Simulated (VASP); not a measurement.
# H5CF in VASP: a series of runs, part 2 of 2

VASP 6.6.1. The steps go on from the part before.

### 3 Relaxation of the atoms, PBE

Input file INCAR:

```
  ALGO = Normal
  EDIFF = 1E-7
  EDIFFG = -0.3
  ENCUT = 520
  GGA = PE
  IBRION = 2
  ISIF = 2
  ISMEAR = -1
  LASPH = True
  LCHARG = False
  LREAL = Auto
  LWAVE = False
  NELM = 100
  NSW = 35
  PREC = Accurate
  SIGMA = 0.02
```

Input file KPOINTS:

```
k-points
0
Gamma
  1 1 1
```

Input file POSCAR:

```
H5CF
1.0
    7.2936330000      0.0000000000      0.0000000000
    0.0000000000      7.2936330000      0.0000000000
    0.0000000000      0.0000000000      7.2936330000
F H C
4 20 4
Direct
    0.7463876000      0.5221563000      0.8420610000
    0.5041235000      0.2461584000      0.6908554000
    0.1831731000     -0.0403679000      0.6965709000
    0.4833855000      0.6736095000      0.1493664000
    0.7725542000      0.5772548000      0.7294812000
    0.5135646000      0.3737766000      0.6952362000
    0.2684232000      0.0537777000      0.6803298000
    0.4710134000      0.7956262000      0.1125751000
    0.6511644000      0.1877452000      0.2936544000
    0.6339057000      0.3688320000      0.1310807000
    0.4326422000      0.2799536000      0.2365042000
    0.5546338000      0.1453661000      0.0736400000
    0.6336807000      0.7815792000      0.3717857000
    0.8252972000      0.6443227000      0.3088234000
    0.8535757000      0.8838829000      0.3453163000
    0.7319190000      0.8038318000      0.1495819000
   -0.0998972000      0.3017633000      0.1355846000
    0.0460157000      0.1555638000      0.0057554000
    0.1343414000      0.2759246000      0.1987122000
    0.0754499000      0.3975360000     -0.0044206000
    0.7488295000      0.9178154000      0.5540119000
    0.8366984000      0.8279001000      0.7630927000
    0.6082423000      0.9129484000      0.7533409000
    0.7965862000      1.0674995000      0.7406517000
    0.5680865000      0.2454742000      0.1837198000
    0.7611181000      0.7784041000      0.2938768000
    0.0389774000      0.2826969000      0.0839079000
    0.7475891000      0.9315409000      0.7027743000
```

Potentials or basis: VASP PAW PBE potentials, release 64 (F, H, C).

On the command line:

```bash
$ cat potpaw_PBE.64/F/POTCAR potpaw_PBE.64/H/POTCAR potpaw_PBE.64/C/POTCAR > POTCAR
$ mpirun -np 1 vasp_gam > vasp.out
```

OUTCAR:

```text
EDIFF = 1E-7
   EDIFFG = -0.3
   ENCUT = 520
   GGA = PE
   IBRION = 2
   ISIF = 2
   ISMEAR = -1
   LASPH = True
   LREAL = Auto
   NELM = 100
   NSW = 35
   PREC = Accurate

 ion  position               nearest neighbor table
   1  0.746  0.522  0.842-   5 0.93
   2  0.504  0.246  0.691-   6 0.93
   3  0.183  0.960  0.697-   7 0.93
   4  0.483  0.674  0.149-   8 0.93
   5  0.773  0.577  0.729-   1 0.93
   6  0.514  0.374  0.695-   2 0.93
[... 16 lines left out ...]
  23  0.608  0.913  0.753-  28 1.09
  24  0.797  0.067  0.741-  28 1.09
  25  0.568  0.245  0.184-  12 1.09  11 1.09  10 1.09   9 1.09
  26  0.761  0.778  0.294-  13 1.09  16 1.09  14 1.09  15 1.09
  27  0.039  0.283  0.084-  17 1.09  18 1.09  19 1.09  20 1.09
  28  0.748  0.932  0.703-  24 1.09  21 1.09  22 1.09  23 1.09

[... 529 lines left out ...]
  ---------------------------------------------------
  free energy    TOTEN  =      -128.17890288 eV

  energy without entropy =     -128.17890288  energy(sigma->0) =     -128.17890288

 E-fermi :  -6.0142     XC(G=0):  -5.5360

 val. band max:       -6.5062743012   @ k =   0.0000   0.0000   0.0000
 cond. band min:       0.0720348820   @ k =   0.0000   0.0000   0.0000
 fundamental gap:      6.5783091833
 Fermi energy:        -6.0141895936

 k-point     1 :       0.0000    0.0000    0.0000
  band No.  band energies     occupation
      1     -28.7794      2.00000
      2     -28.0098      2.00000
      3     -27.6864      2.00000
      4     -27.2427      2.00000
      5     -15.5205      2.00000
      6     -15.1907      2.00000
[... 36 lines left out ...]
     43       4.3457      0.00000
     44       4.6130      0.00000
 [bands above 44 left out]

------------------------ aborting loop because EDIFF is reached ----------------------------------------

  FORCE on cell =-STRESS in cart. coord.  units (eV):
  Direction    XX          YY          ZZ          XY          YZ          ZX
  --------------------------------------------------------------------------------------
  -------------------------------------------------------------------------------------
  Total        1.3351280      0.6719239      2.0316248     -0.7147946      0.0238109     -0.2477531
  in kB        5.5131750      2.7745909      8.3892349     -2.9516179      0.0983230     -1.0230525
  external PRESSURE =       5.5590003 kB  Pullay stress =       0.0000000 kB
[... 43 lines left out ...]
  FREE ENERGIE OF THE ION-ELECTRON SYSTEM (eV)
  ---------------------------------------------------
  free  energy   TOTEN  =      -128.1789028761 eV

  energy  without entropy=     -128.1789028761  energy(sigma->0) =     -128.17890288

 reached required accuracy - stopping structural energy minimisation
```

Run time: 13 min. Hardware: 1 thread of Intel Xeon Platinum 8259CL at 2.50GHz (Skylake/Cascade Lake), shared host; peak memory 0.41 GiB.

Results:

| Item | Value |
| --- | --- |
| Free energy | -128.1789 eV |
| Energy gained by relaxing | 41.9 meV/atom |
| Ionic steps | 22 |
| Pressure after relaxing | 0.6 GPa |
| Largest force after relaxing | 0.266 eV/Å |
| Band gap on the k mesh | 6.58 eV |

Forces in eV/Å, atoms in the order of the input:
```
F    0.020 -0.088  0.071
F    0.041  0.161  0.125
F    0.018  0.024 -0.038
F    0.174  0.130  0.046
H   -0.180  0.055 -0.043
H   -0.127 -0.117 -0.202
H    0.089  0.118  0.031
H   -0.153 -0.120 -0.030
H    0.136 -0.103  0.190
H    0.057  0.234 -0.098
H   -0.133  0.021  0.132
H   -0.013 -0.166 -0.162
H   -0.056 -0.032  0.063
H    0.048 -0.108  0.014
H   -0.006 -0.031 -0.036
H    0.048 -0.012 -0.212
H   -0.191  0.043  0.006
H    0.041 -0.197 -0.129
H    0.162 -0.025  0.168
H    0.110  0.181 -0.139
H   -0.038  0.038  0.114
H    0.041  0.046  0.044
H   -0.014 -0.049  0.054
H    0.037  0.051  0.126
C   -0.116 -0.024  0.061
C   -0.001 -0.015 -0.071
C   -0.029  0.015 -0.008
C    0.034 -0.031 -0.079
```

The path:
| step | energy change (eV) | largest force (eV/Å) | pressure (GPa) |
| --- | --- | --- | --- |
| 1 | 0.0000 | 1.7346 | 1.83 |
| 2 | -0.0567 | 1.7990 | 0.42 |
| 3 | -0.0926 | 1.5037 | 0.94 |
| 4 | -0.1939 | 1.2449 | 0.88 |
| 5 | -0.3980 | 0.8846 | 0.64 |
| 6 | -0.4303 | 2.6959 | -0.04 |
| 7 | -0.4785 | 1.5918 | 0.30 |
| 8 | -0.6047 | 0.5003 | 0.28 |
| 9 | -0.6236 | 0.7786 | 0.28 |
| 10 | -0.6982 | 0.6789 | 0.56 |
| 11 | -0.7834 | 0.8461 | 1.12 |
| 12 | -0.8531 | 0.5500 | 1.13 |
| 13 | -0.8998 | 1.1526 | 1.07 |
| 14 | -0.9738 | 0.8461 | 0.83 |
| 15 | -1.0616 | 0.8540 | -0.08 |
| 16 | -1.0915 | 0.3314 | 0.12 |
| 17 | -1.0921 | 0.3824 | 0.15 |
| 18 | -1.1124 | 0.3067 | 0.26 |
| 19 | -1.1369 | 0.6335 | 0.53 |
| 20 | -1.1477 | 0.4770 | 0.54 |
| 21 | -1.1616 | 0.4677 | 0.57 |
| 22 | -1.1741 | 0.2664 | 0.56 |

Final structure:
```yaml
crystal:
  lattice:
    - [7.29363, 0.00000, 0.00000]
    - [0.00000, 7.29363, 0.00000]
    - [0.00000, 0.00000, 7.29363]
  atoms:
    - { symbol: F, position: [0.71477, 0.49541, 0.79101] }
    - { symbol: F, position: [0.44889, 0.26581, 0.66810] }
    - { symbol: F, position: [0.20587, 0.97052, 0.68907] }
    - { symbol: F, position: [0.34911, 0.67581, 0.07717] }
    - { symbol: H, position: [0.77923, 0.60126, 0.75263] }
    - { symbol: H, position: [0.52697, 0.35076, 0.73044] }
    - { symbol: H, position: [0.28320, 0.07460, 0.68719] }
    - { symbol: H, position: [0.45004, 0.74508, 0.11900] }
    - { symbol: H, position: [0.64971, 0.18612, 0.29704] }
    - { symbol: H, position: [0.62148, 0.36725, 0.13703] }
    - { symbol: H, position: [0.42713, 0.27107, 0.24622] }
    - { symbol: H, position: [0.54928, 0.14297, 0.07881] }
    - { symbol: H, position: [0.66214, 0.79023, 0.35379] }
    - { symbol: H, position: [0.84763, 0.63841, 0.30234] }
    - { symbol: H, position: [0.89077, 0.87764, 0.33457] }
    - { symbol: H, position: [0.77298, 0.80036, 0.13597] }
    - { symbol: H, position: [0.90834, 0.30405, 0.12881] }
    - { symbol: H, position: [0.05335, 0.15561, 0.00184] }
    - { symbol: H, position: [0.13921, 0.27413, 0.19676] }
    - { symbol: H, position: [0.08784, 0.39745, 0.99401] }
    - { symbol: H, position: [0.74721, 0.93963, 0.57965] }
    - { symbol: H, position: [0.85020, 0.84059, 0.77892] }
    - { symbol: H, position: [0.61111, 0.91155, 0.78131] }
    - { symbol: H, position: [0.79439, 0.07524, 0.77483] }
    - { symbol: C, position: [0.56183, 0.24156, 0.19023] }
    - { symbol: C, position: [0.79319, 0.77633, 0.28206] }
    - { symbol: C, position: [0.04709, 0.28259, 0.07999] }
    - { symbol: C, position: [0.74854, 0.94054, 0.72907] }
```

Caveat: the k points lie up to 0.86 Å⁻¹ apart; the relaxation stopped at a loose force limit of 0.3 eV/Å, so its end isn't a converged minimum.
